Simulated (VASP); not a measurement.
A run of VASP 6.6.1 is set up as follows.

The input INCAR:

```
  ALGO = Normal
  EDIFF = 1E-6
  ENCUT = 600
  GGA = PE
  GGA_COMPAT = False
  ISIF = 2
  ISMEAR = 0
  LASPH = True
  LCHARG = True
  LELF = True
  LREAL = False
  LVHAR = True
  LWAVE = False
  NBANDS = 16
  NELM = 120
  PREC = Accurate
  SIGMA = 0.05
```

KPOINTS

```
k-points
0
Gamma
  16 16 8
```

POSCAR

```
BN
1.0
    2.5359989868      0.0000000000      0.0000000000
   -1.2679994934      2.1962395465      0.0000000000
    0.0000000000      0.0000000000      4.1989986263
B N
2 2
Direct
    0.6666666667      0.3333333333      0.0000000000
    0.3333333333      0.6666666667      0.5000000000
    0.6666666667      0.3333333333      0.3750000000
    0.3333333333      0.6666666667      0.8750000000
```

Potentials or basis: VASP PAW PBE potentials, release 64 (B, N).

Run with:

```bash
$ cat potpaw_PBE.64/B/POTCAR potpaw_PBE.64/N/POTCAR > POTCAR
$ mpirun -np 1 vasp_std > vasp.out
```

Question: Predict the band gap on the k mesh.

Answer: 5.28 eV (least direct gap 8.35 eV).

Question: Predict the largest force.

Answer: 0.058 eV/Å.

Question: Estimate the pressure.

Answer: 8.0 GPa.

Stress tensor (GPa, compression positive):
```
8.40 0.00 0.00
0.00 8.40 0.00
0.00 0.00 7.20
```

Caveat: the cell stands under pressure. PBE gaps usually lie below the measured ones, often by a third to a half.

Time and hardware: the PBE single point behind this (4 atoms in its input) took 61 s of wall time on one MPI rank of Intel Xeon 8481C. The host was shared with other jobs, which can slow a run.
